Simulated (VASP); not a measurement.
# AlCr2C (P6_3/mmc) in VASP: notebook

AlCr2C is run at these levels: PBEsol; tasks: relaxation of shape and atoms at fixed volume.

Everything below comes from runs of VASP 6.6.1. Logs are shortened: lines on timing, memory, paths and dates and some standing lists are left out, and cuts for length are marked.

### 1 The cell of the first run

The structure is hexagonal, space group P6_3/mmc (No. 194). The conventional cell has a = 2.841 Å, b = 2.841 Å, c = 12.707 Å, α = 90.00°, β = 90.00°, γ = 120.00°. Within 3.6 Å of Al (site symmetry -6m2) lie 6 Cr at 2.67 Å and 6 Al at 2.84 Å and 6 C at 3.58 Å. Cr (site symmetry 3m) has 3 C at 1.96 Å and 3 Al at 2.67 Å and 9 Cr at 2.70 to 2.84 Å within 2.9 Å. Within 2.6 Å of C (site symmetry -3m) lie 6 Cr at 1.96 Å.

### 2 Relaxation of shape and atoms at fixed volume, PBEsol (11.11 Å³/atom)

Contents of INCAR:

```
SYSTEM = AlCr2C
PREC = Accurate ; ENCUT = 600
EDIFF = 1E-6 ; ISMEAR = 0
SIGMA = 0.1 ; LREAL = .FALSE.
LASPH = .TRUE. ; NELM = 80
ALGO = Fast ; ISIF = 4
LWAVE = .FALSE. ; LCHARG = .FALSE.
GGA = PS ; IBRION = 2
NSW = 50 ; EDIFFG = -0.01
```

Contents of KPOINTS:

```
regular mesh
0
G
  12 12 4
  0 0 0
```

Contents of POSCAR:

```
AlCr2C
1.0
    2.8414517614      0.0000000000      0.0000000000
   -1.4207258807      2.4607694090      0.0000000000
    0.0000000000      0.0000000000     12.7074850257
Al Cr C
2 4 2
Direct
    0.6666666667      0.3333333333      0.2500000000
    0.3333333333      0.6666666667      0.7500000000
    0.3333333333      0.6666666667      0.4156140080
    0.6666666667      0.3333333333      0.9156140080
    0.6666666667      0.3333333333      0.5843859920
    0.3333333333      0.6666666667      0.0843859920
    0.0000000000      0.0000000000      0.5000000000
    0.0000000000      0.0000000000      0.0000000000
```

Potentials or basis: VASP PAW PBE potentials, release 64 (Al, Cr_pv, C).

On the command line:

```bash
cat potpaw_PBE.64/Al/POTCAR potpaw_PBE.64/Cr_pv/POTCAR potpaw_PBE.64/C/POTCAR > POTCAR
mpirun -np 1 vasp_std > vasp.out
```

OUTCAR:

```text
SYSTEM = AlCr2C
   PREC = Accurate
   ENCUT = 600
   EDIFF = 1E-6
   ISMEAR = 0
   LREAL = .FALSE.
   LASPH = .TRUE.
   NELM = 80
   ISIF = 4
   GGA = PS
   IBRION = 2
   NSW = 50
   EDIFFG = -0.01

 ion  position               nearest neighbor table
   1  0.667  0.333  0.250-   3 2.67   6 2.67   3 2.67   6 2.67   3 2.67   6 2.67
   2  0.333  0.667  0.750-   4 2.67   5 2.67   4 2.67   5 2.67   4 2.67   5 2.67
   3  0.333  0.667  0.416-   7 1.96   7 1.96   7 1.96   1 2.67   1 2.67   1 2.67   5 2.70   5 2.70
                             5 2.70
   4  0.667  0.333  0.916-   8 1.96   8 1.96   8 1.96   2 2.67   2 2.67   2 2.67   6 2.70   6 2.70
                             6 2.70
   5  0.667  0.333  0.584-   7 1.96   7 1.96   7 1.96   2 2.67   2 2.67   2 2.67   3 2.70   3 2.70
                             3 2.70
   6  0.333  0.667  0.084-   8 1.96   8 1.96   8 1.96   1 2.67   1 2.67   1 2.67   4 2.70   4 2.70
                             4 2.70
   7  0.000  0.000  0.500-   3 1.96   5 1.96   3 1.96   5 1.96   5 1.96   3 1.96
   8  0.000  0.000  0.000-   4 1.96   6 1.96   6 1.96   4 1.96   4 1.96   6 1.96

  LATTYP: Found a hexagonal cell.
 ALAT       =     2.8414517614
 C/A-ratio  =     4.4721804531

  Lattice vectors:

 A1 = (   2.8414517614,   0.0000000000,   0.0000000000)
 A2 = (  -1.4207258807,   2.4607694090,   0.0000000000)
 A3 = (   0.0000000000,   0.0000000000,  12.7074850257)

Analysis of symmetry for initial positions (statically):
=====================================================================
 Subroutine PRICEL returns:
 Original cell was already a primitive cell.

 Routine SETGRP: Setting up the symmetry group for a
 hexagonal supercell.

 Subroutine GETGRP returns: Found 24 space group operations
 (whereof 12 operations were pure point group operations)
 out of a pool of 24 trial point group operations.

The static configuration has the point symmetry D_3d.
 The point group associated with its full space group is D_6h.

Analysis of symmetry for dynamics (positions and initial velocities):
=====================================================================
 Subroutine PRICEL returns:
 Original cell was already a primitive cell.

 Routine SETGRP: Setting up the symmetry group for a
 hexagonal supercell.

 Subroutine GETGRP returns: Found 24 space group operations
 (whereof 12 operations were pure point group operations)
 out of a pool of 24 trial point group operations.

The dynamic configuration has the point symmetry D_3d.
 The point group associated with its full space group is D_6h.

 Subroutine INISYM returns: Found 24 space group operations
 (whereof 12 operations are pure point group operations),
 and found     1 'primitive' translations

----------------------------------------------------------------------------------------

                                     Primitive cell

  volume of cell :      88.8527

  direct lattice vectors                    reciprocal lattice vectors
     2.841451761  0.000000000  0.000000000     0.351932774  0.203188482  0.000000000
    -1.420725881  2.460769409  0.000000000     0.000000000  0.406376963  0.000000000
     0.000000000  0.000000000 12.707485026     0.000000000  0.000000000  0.078693778

  length of vectors
     2.841451761  2.841451761 12.707485026     0.406376963  0.406376963  0.078693778

  position of ions in fractional coordinates (direct lattice)
     0.666666667  0.333333333  0.250000000
     0.333333333  0.666666667  0.750000000
     0.333333333  0.666666667  0.415614008
     0.666666667  0.333333333  0.915614008
     0.666666667  0.333333333  0.584385992
     0.333333333  0.666666667  0.084385992
     0.000000000  0.000000000  0.500000000
     0.000000000  0.000000000  0.000000000

  ion indices of the primitive-cell ions
   primitive index   ion index
                 1           1
                 2           2
                 3           3
                 4           4
                 5           5
                 6           6
                 7           7
                 8           8

----------------------------------------------------------------------------------------

 KPOINTS: regular mesh

Automatic generation of k-mesh.
 Grid dimensions read from file:
 generate k-points for:   12   12    4

 Generating k-lattice:

  Cartesian coordinates                     Fractional coordinates (reciprocal lattice)
     0.029327731  0.016932373  0.000000000     0.083333333 -0.000000000  0.000000000
     0.000000000  0.033864747  0.000000000     0.000000000  0.083333333  0.000000000
     0.000000000  0.000000000  0.019673444     0.000000000  0.000000000  0.250000000

  Length of vectors
     0.033864747  0.033864747  0.019673444

  Shift w.r.t. Gamma in fractional coordinates (k-lattice)
     0.000000000  0.000000000  0.000000000

 Subroutine IBZKPT returns following result:
 ===========================================

 Found     57 irreducible k-points:

 Following reciprocal coordinates:
            Coordinates               Weight
  0.000000  0.000000  0.000000      1.000000
  0.083333  0.000000  0.000000      6.000000
  0.166667  0.000000  0.000000      6.000000
  0.250000  0.000000  0.000000      6.000000
  0.333333  0.000000  0.000000      6.000000
  0.416667  0.000000  0.000000      6.000000
[... 16 lines left out ...]
  0.250000  0.000000  0.250000     12.000000
  0.333333  0.000000  0.250000     12.000000
 [... further k-points ...]
   k-points           NKPTS =     57   k-points in BZ     NKDIM =     57   number of bands    NBANDS=     37
   number of dos      NEDOS =    301   number of ions     NIONS =      8
   total plane-waves  NPLWV =  62208
   dimension x,y,z NGX =    24 NGY =   24 NGZ =  108
   dimension x,y,z NGXF=    48 NGYF=   48 NGZF=  216
   ions per type =               2   4   2
   NGX,Y,Z   is equivalent  to a cutoff of  14.04, 14.04, 14.13 a.u.
   NGXF,Y,Z  is equivalent  to a cutoff of  28.08, 28.08, 28.26 a.u.
 SYSTEM =  AlCr2C
   PREC   = accura    normal or accurate (medium, high low for compatibility)
   ISTART =      0    job   : 0-new  1-cont  2-samecut
   ICHARG =      2    charge: 1-file 2-atom 10-const
   ISPIN  =      1    spin polarized calculation?
   LNONCOLLINEAR =      F non collinear calculations
   LSORBIT =      F    spin-orbit coupling
   LASPH  =      T    aspherical Exc in radial PAW
   ENCUT  =  600.0 eV  44.10 Ry    6.64 a.u.   5.68  5.68 25.38*2*pi/ulx,y,z
   NELM   =     80;   NELMIN=  2; NELMDL= -5     # of ELM steps
   EDIFF  = 0.1E-05   stopping-criterion for ELM
   LREAL  =      F    real-space projection
   EDIFFG = -.1E-01   stopping-criterion for IOM
   NSW    =     50    number of steps for IOM
   IBRION =      2    ionic relax: 0-MD 1-quasi-New 2-CG
   NFREE  =      1    steps in history (QN), initial steepest desc. (CG)
   ISIF   =      4    stress and relaxation
   ISYM   =      2    0-nonsym 1-usesym 2-fastsym
   POTIM  = 0.5000    time-step for ionic-motion
   TEBEG  =    0.0;   TEEND  =   0.0 temperature during run
   PSTRESS=    0.0 pullay stress
   NELECT =      62.0000    total number of electrons
   NUPDOWN=      -1.0000    fix difference up-down
   EMIN   =  10.00;   EMAX   =-10.00  energy-range for DOS
   EFERMI =   0.00;   METHOD = LEGACY
   ISMEAR =     0;   SIGMA  =   0.10  broadening in eV -4-tet -1-fermi 0-gaus
   EFERMI_NEDOS =   21; number of points for ismear=-14 and -15
   IALGO  =     68    algorithm
   IMIX   =      4    mixing-type and parameters
     AMIX     =   0.40;   BMIX     =  1.00
     AMIX_MAG =   1.60;   BMIX_MAG =  1.00
  volume/ion in A,a.u.               =      11.11        74.95
  Fermi-wavevector in a.u.,A,eV,Ry     =   1.452051  2.743978 28.687222  2.108451
  Thomas-Fermi vector in A             =   2.569477
   LORBIT       =      0    0 simple, 1 ext, 2 COOP (PROOUT), +10 PAW based schemes
   GGA     = PS    functional components
   LHFCALC =     F    Hartree Fock is set to
   AEXX    =    0.0000 exact exchange contribution
   IVDW    =     0    specifies the selected vdW correction
   LEPSILON=     F    determine dielectric tensor
   LRPA    =     F    only Hartree local field effects (RPA)
 conjugate gradient relaxation of ions
 non-spin polarized calculation
 RMM-DIIS sequential band-by-band and
 Gauss-broadening in eV      SIGMA  =   0.10
  energy-cutoff  :      600.00
  volume of cell :       88.85
 maximum number of plane-waves:      2996
 NGX is ok and might be reduce to    24
   NGX = 11   NGY = 11   NGZ = 51

--------------------------------------- Ionic step        1  -------------------------------------------

 number of electron      61.9999992 magnetization

 Free energy of the ion-electron system (eV)
  ---------------------------------------------------
  ext. energy  EPLUGINS =         0.00000000
  ---------------------------------------------------
  free energy    TOTEN  =       -70.22065138 eV

  energy without entropy =      -70.18843155  energy(sigma->0) =      -70.20454147

------------------------ aborting loop because EDIFF is reached ----------------------------------------

  FORCE on cell =-STRESS in cart. coord.  units (eV):
  Direction    XX          YY          ZZ          XY          YZ          ZX
  --------------------------------------------------------------------------------------
  -------------------------------------------------------------------------------------
  Total       -3.6439658     -3.6439658     -3.8354253      0.0000000      0.0000000     -0.0000000
  in kB      -65.7073668    -65.7073668    -69.1597308      0.0000000      0.0000000     -0.0000000
  external PRESSURE =     -66.8581548 kB  Pullay stress =       0.0000000 kB
[... 69 lines left out ...]
  energy  without entropy=      -70.1971924758  energy(sigma->0) =      -70.21308595

--------------------------------------- Ionic step        3  -------------------------------------------

 number of electron      61.9999994 magnetization

 Free energy of the ion-electron system (eV)
  ---------------------------------------------------
  ext. energy  EPLUGINS =         0.00000000
  ---------------------------------------------------
  free energy    TOTEN  =       -70.22909980 eV

  energy without entropy =      -70.19726010  energy(sigma->0) =      -70.21317995

 E-fermi :   9.8151     XC(G=0): -12.5684

 val. band max:        9.7980240350   @ k =   0.1667   0.0833   0.2500
 cond. band min:       9.8212882801   @ k =   0.3333   0.0833   0.0000
 fundamental gap:      0.0232642451
 Fermi energy:         9.8150824917

 k-point     1 :       0.0000    0.0000    0.0000
  band No.  band energies     occupation
      1     -33.4412      2.00000
      2     -33.4399      2.00000
      3     -33.2209      2.00000
      4     -33.2209      2.00000
      5     -33.2209      2.00000
      6     -33.2209      2.00000
[... 949 lines left out ...]
     36      10.6866      0.00000
     37      10.9477      0.00000

 [... further k-points ...]

------------------------ aborting loop because EDIFF is reached ----------------------------------------

  FORCE on cell =-STRESS in cart. coord.  units (eV):
  Direction    XX          YY          ZZ          XY          YZ          ZX
  --------------------------------------------------------------------------------------
  -------------------------------------------------------------------------------------
  Total       -3.1152499     -3.1152499     -3.0740244     -0.0000000     -0.0000000      0.0000000
  in kB      -56.1736525    -56.1736525    -55.4302800     -0.0000000     -0.0000000      0.0000000
  external PRESSURE =     -55.9258617 kB  Pullay stress =       0.0000000 kB
[... 23 lines left out ...]
  FREE ENERGIE OF THE ION-ELECTRON SYSTEM (eV)
  ---------------------------------------------------
  free  energy   TOTEN  =       -70.2290997963 eV

  energy  without entropy=      -70.1972600970  energy(sigma->0) =      -70.21317995

 reached required accuracy - stopping structural energy minimisation
```

Wall time 23 min (1 thread of Oxide Virtual Turin-like, shared host); peak memory 0.34 GiB.

Results:

| Item | Value |
| --- | --- |
| Free energy | -70.2291 eV |
| Energy gained by relaxing | 1.1 meV/atom |
| Ionic steps | 3 |
| Pressure after relaxing | -5.6 GPa |
| Band gap on the k mesh | zero (bands 31 and 32 overlap by 0.86 eV) |

Forces on the atoms (eV/Å):
```
Al   0.000  0.000  0.000
Al   0.000  0.000  0.000
Cr   0.000  0.000  0.003
Cr   0.000  0.000  0.003
Cr   0.000  0.000 -0.003
Cr   0.000  0.000 -0.003
C    0.000  0.000  0.000
C    0.000  0.000  0.000
```

The path:
```csv
step,energy change (eV),largest force (eV/Å),pressure (GPa),volume (Å³)
1,0.0000,0.3108,-6.69,88.85
2,-0.0083,0.0358,-5.32,88.85
3,-0.0084,0.0028,-5.59,88.85
```

Final structure:
```
CELL_PARAMETERS angstrom
2.84243 0.00000 0.00000
-1.42122 2.46162 0.00000
0.00000 0.00000 12.69873
ATOMIC_POSITIONS crystal
Al 0.66667 0.33333 0.25000
Al 0.33333 0.66667 0.75000
Cr 0.33333 0.66667 0.41667
Cr 0.66667 0.33333 0.91667
Cr 0.66667 0.33333 0.58333
Cr 0.33333 0.66667 0.08333
C 0.00000 0.00000 0.50000
C 0.00000 0.00000 0.00000
```

Caveat: the PAW data sets were made with another functional, which shifts forces and pressure a little; the run has no spin polarisation. Spin polarisation is off, so any magnetic state and its effect on volume and gap are missing.

### 3 Relaxation of shape and atoms at fixed volume, PBEsol (11.43 Å³/atom)

This run uses another cell than the first one, of 11.43 Å³/atom.

Contents of INCAR:

```
PREC     = Accurate       # precision mode
ENCUT    = 600            # plane-wave cutoff, eV
EDIFF    = 1E-7           # SCF threshold, eV
ISMEAR   = 0              # smearing method
SIGMA    = 0.1            # smearing width, eV
LREAL    = F              # projectors in reciprocal space
LASPH    = T              # aspherical terms in the spheres
NELM     = 60             # most SCF steps
ALGO     = Fast           # electronic algorithm
ISIF     = 4              # what is computed and relaxed
LWAVE    = F              # write WAVECAR
LCHARG   = F              # write CHGCAR
GGA      = PS             # functional
IBRION   = 2              # ionic algorithm
NSW      = 50             # ionic steps
EDIFFG   = -0.01          # ionic threshold
```

Contents of KPOINTS:

```
Automatic mesh
0
Gamma
  12 12 4
```

Contents of POSCAR:

```
AlCr2C
1.0
    2.8691767566      0.0000000000      0.0000000000
   -1.4345883783      2.4847799592      0.0000000000
    0.0000000000      0.0000000000     12.8260879729
Al Cr C
2 4 2
Direct
    0.6666666667      0.3333333333      0.2500000000
    0.3333333333      0.6666666667      0.7500000000
    0.3333333333      0.6666666667      0.4167729456
    0.6666666667      0.3333333333      0.9167729456
    0.6666666667      0.3333333333      0.5832270544
    0.3333333333      0.6666666667      0.0832270544
    0.0000000000      0.0000000000      0.5000000000
    0.0000000000      0.0000000000      0.0000000000
```

Potentials or basis: VASP PAW PBE potentials, release 64 (Al, Cr_pv, C).

On the command line:

```bash
cat potpaw_PBE.64/Al/POTCAR potpaw_PBE.64/Cr_pv/POTCAR potpaw_PBE.64/C/POTCAR > POTCAR
mpirun -np 1 vasp_std > vasp.out
```

Run time: 34 min. Hardware: 1 thread of Oxide Virtual Turin-like, shared host; peak memory 0.35 GiB.

It converged, with:

| Quantity | Value |
| --- | --- |
| Free energy | -70.1016 eV |
| Energy gained by relaxing | 1.0 meV/atom |
| Ionic steps | 5 |
| Pressure after relaxing | -10.3 GPa |
| Largest force after relaxing | 0.006 eV/Å |
| Band gap on the k mesh | zero (bands 31 and 32 overlap by 0.83 eV) |

Forces in eV/Å, atoms in the order of the input:
```
Al   0.000  0.000  0.000
Al   0.000  0.000  0.000
Cr   0.000  0.000 -0.006
Cr   0.000  0.000 -0.006
Cr   0.000  0.000  0.006
Cr   0.000  0.000  0.006
C    0.000  0.000  0.000
C    0.000  0.000  0.000
```

Step by step:
| step | energy change (eV) | largest force (eV/Å) | pressure (GPa) | volume (Å³) |
| --- | --- | --- | --- | --- |
| 1 | 0.0000 | 0.2976 | -11.36 | 91.44 |
| 2 | -0.0079 | 0.0253 | -10.24 | 91.44 |
| 3 | -0.0080 | 0.0027 | -10.34 | 91.44 |
| 4 | -0.0080 | 0.0043 | -10.30 | 91.44 |
| 5 | -0.0080 | 0.0062 | -10.33 | 91.44 |

Final structure:
```
Al Cr C
1.0
     2.86918    0.00000    0.00000
    -1.43459    2.48478    0.00000
     0.00000    0.00000   12.82604
Al Cr C
2 4 2
Direct
  0.66667 0.33333 0.25000
  0.33333 0.66667 0.75000
  0.33333 0.66667 0.41783
  0.66667 0.33333 0.91783
  0.66667 0.33333 0.58217
  0.33333 0.66667 0.08217
  0.00000 0.00000 0.50000
  0.00000 0.00000 0.00000
```

Levels at points of the mesh, in eV from the Fermi level:
| k point | band 27 | band 28 | band 29 | band 30 | band 31 | band 32 | band 33 | band 34 | band 35 | band 36 |
| --- | --- | --- | --- | --- | --- | --- | --- | --- | --- | --- |
| (0.00, 0.00, 0.00) | -1.09 | -1.08 | -1.08 | -1.03 | -0.20 | -0.20 | -0.17 | -0.17 | 0.64 | 0.64 |
| (0.50, 0.00, 0.00) | -1.94 | -1.90 | 0.12 | 0.35 | 0.38 | 0.44 | 0.71 | 0.73 | 1.16 | 1.18 |
| (0.00, 0.00, 0.50) | -1.09 | -1.09 | -1.09 | -1.09 | -0.19 | -0.19 | -0.19 | -0.19 | 0.66 | 0.66 |
| (0.50, 0.00, 0.50) | -1.92 | -1.92 | 0.26 | 0.26 | 0.39 | 0.39 | 0.72 | 0.72 | 1.17 | 1.17 |

Caveat: the PAW data sets were made with another functional, which shifts forces and pressure a little; the run has no spin polarisation. Spin polarisation is off, so any magnetic state and its effect on volume and gap are missing.

The gap in the log of VASP goes by the Fermi energy; the results here count the filled bands.